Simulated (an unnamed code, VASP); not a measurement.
Au in VASP and in the unnamed code

```xyz
1
Lattice="0.0000 2.0350 2.0350 2.0350 0.0000 2.0350 2.0350 2.0350 0.0000" Properties=species:S:1:pos:R:3 pbc="T T T"
Au    0.0000    0.0000    0.0000
```

Alike in both runs: task single point; functional LDA; k mesh 11 × 11 × 11; occupations fermi-dirac, width 0.05 eV; non-collinear spin, spin-orbit coupling.

|  | VASP | unnamed code |
| --- | --- | --- |
| version | VASP 6.6.1 | unnamed code |
| potentials or method | VASP PAW LDA potentials, release 64 (Au_sv_GW) | unnamed-code PAW |
| plane-wave cutoff (eV) | 540 | 420 |
| valence electrons in the cell | 19 | 19 |

```csv
,VASP,unnamed code,unnamed code less VASP
pressure (GPa),-2.9,-4.5,-1.67
```

LDA's correlation is that of Perdew and Zunger in VASP and of Perdew and Wang (1992) in the unnamed code.

How long it took:

|  | VASP | unnamed code |
| --- | --- | --- |
| wall time | not given | 1 s |
| run on | 1 core | 2 threads |
| processor | AMD EPYC 7R43 (Zen 3) | Intel Xeon 6975P-C (Granite Rapids) |
| launch command | `mpirun -np 1 vasp_ncl > vasp.out` | `dft run input.yaml --threads 2 --pin off --max-ram 5120MiB --backend cpu --events-out ev --progress --plain --runs-dir out` |

Each run was timed once on a shared host, so it is rough. A run may also have computed things that aren't shown. The unnamed code was a development build.
